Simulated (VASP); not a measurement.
A run of VASP 6.6.1 is set up as follows.

Contents of POSCAR:

```
MoSeS
1.0
    3.2348855361      0.0000000000      0.0000000000
   -1.6174427680      2.8014930526      0.0000000000
    0.0000000000      0.0000000000     24.6000000000
S Mo Se
1 1 1
Direct
    0.6666666667      0.3333333333      0.3029729266
    0.3333333333      0.6666666667      0.3649206367
    0.6666666667      0.3333333333      0.4336385665
```

The input INCAR.step1:

```
SYSTEM = MoSeS
PREC     = Accurate       ! precision mode
ENCUT    = 440            ! plane-wave cutoff, eV
ISMEAR   = 0              ! smearing method
SIGMA    = 0.04           ! smearing width, eV
LREAL    = .FALSE.        ! projectors in reciprocal space
LASPH    = .TRUE.         ! aspherical terms in the spheres
NELM     = 120            ! most SCF steps
LDIPOL   = .TRUE.       
IDIPOL   = 3            
DIPOL    = 0.5 0.5 0.367
NBANDS   = 20             ! bands
GGA      = PE             ! functional
ALGO     = Normal         ! electronic algorithm
EDIFF    = 1E-5           ! SCF threshold, eV
LWAVE    = .TRUE.         ! write WAVECAR
LCHARG   = .FALSE.        ! write CHGCAR
GGA_COMPAT= .FALSE.      
NELMDL   = -8
```

File INCAR.step2:

```
SYSTEM = MoSeS
PREC     = Accurate       ! precision mode
ENCUT    = 440            ! plane-wave cutoff, eV
EDIFF    = 1E-6           ! SCF threshold, eV
ISMEAR   = 0              ! smearing method
SIGMA    = 0.04           ! smearing width, eV
LREAL    = .FALSE.        ! projectors in reciprocal space
LASPH    = .TRUE.         ! aspherical terms in the spheres
NELM     = 120            ! most SCF steps
ALGO     = Normal         ! electronic algorithm
ISIF     = 2              ! what is computed and relaxed
LWAVE    = .FALSE.        ! write WAVECAR
LCHARG   = .FALSE.        ! write CHGCAR
LDIPOL   = .TRUE.       
IDIPOL   = 3            
DIPOL    = 0.5 0.5 0.367
METAGGA  = R2SCAN         ! meta-GGA
LMIXTAU  = .TRUE.       
LUSE_VDW = .TRUE.       
IVDW_NL  = 2            
BPARAM   = 11.95        
CPARAM   = 0.0093       
NBANDS   = 20             ! bands
ISTART   = 1            
GGA_COMPAT= .FALSE.
```

File KPOINTS:

```
Automatic mesh
0
G
  12 12 1
  0 0 0
```

Potentials or basis: VASP PAW PBE potentials, release 64 (S, Mo_sv, Se).

The run is started by

```bash
$ cat potpaw_PBE.64/S/POTCAR potpaw_PBE.64/Mo_sv/POTCAR potpaw_PBE.64/Se/POTCAR > POTCAR
$ cp INCAR.step1 INCAR
$ mpirun -np 1 vasp_std > vasp.out
$ cp INCAR.step2 INCAR
$ mpirun -np 1 vasp_std > vasp.out
```

Question: Estimate the band gap on the k mesh.

Answer: 1.69 eV (least direct gap 1.71 eV).

Question: Estimate the largest force.

Answer: 0.071 eV/Å.

Forces on the atoms (eV/Å):
```
S    0.000  0.000 -0.012
Mo   0.000  0.000 -0.059
Se   0.000  0.000  0.071
```

Caveat: the PAW data sets were made with another functional, which shifts forces and pressure a little.

The VASP run behind this (3 atoms in its input) needed 7 min (wall time) on one MPI rank of Intel Xeon Platinum 8375C (Ice Lake). The host was shared with other jobs.
